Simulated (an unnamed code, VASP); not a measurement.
# Two plane-wave programs on Be4ZnTe

```xyz
6
Lattice="2.9246 0.0000 0.0000 0.0000 2.9246 0.0000 0.0000 0.0000 8.5304" Properties=species:S:1:pos:R:3 pbc="T T T"
Be    1.4623    1.4623    2.0757
Be    0.0000    0.0000    6.3473
Be    1.4623    1.4623    7.8331
Be    0.0000    0.0000    0.6442
Zn    0.0000    0.0000    3.1741
Te    1.4623    1.4623    5.5167
```

Change from the starting cell: species swapped into the Ta4SeS type (P4mm, No. 99).

Alike in both runs: task relaxation of cell and atoms; functional PBE; k mesh 5 × 5 × 2; occupations gaussian, width 0.2 eV; no spin polarisation.

|  | VASP | unnamed code |
| --- | --- | --- |
| version | VASP 6.6.1 | unnamed code |
| potentials or method | VASP PAW PBE potentials, release 64 (Be, Zn, Te), cutoff 600 eV | scalar-relativistic, plane waves, PAW |
| valence electrons in the cell | 26 | 36 |

|  | VASP | unnamed code | unnamed code less VASP |
| --- | --- | --- | --- |
| gap on the k mesh at the Fermi level, each at its own relaxed structure (eV) | none | none | - |
| relaxed volume (Å³/atom) | 14.00 | 13.98 | -0.023 |
| relaxed cell length with the largest relative difference (Å) | 3.024 | 3.020 | -0.0037 |

A gap of «none» marks a metal or a gap that the smearing closes. VASP's potentials hold 26 valence electrons a cell and the unnamed code's 36, so a difference there can come from the potentials and not from the codes.

The k mesh is coarse, so the values compare programs but aren't converged. Neither program's run includes spin-orbit coupling. Noted on VASP's run: the volume moved by over 15 %.

Cost of the runs:

|  | VASP | unnamed code |
| --- | --- | --- |
| wall time | not given | 12 s |
| run on | 1 core | 1 thread |
| processor | AMD EPYC 7R13 | Intel Xeon 6975P-C (Granite Rapids) |
| launch command | `mpirun -np 1 vasp_std > vasp.out` | `dft run input.yaml --threads 1 --pin off --max-ram 2560MiB --backend cpu --events-out ev --progress --plain --runs-dir out` |

Each time is that of a single run on a shared host, so it is rough. The unnamed code's time covers its whole relaxation, of 9 steps. The unnamed code was a development build.
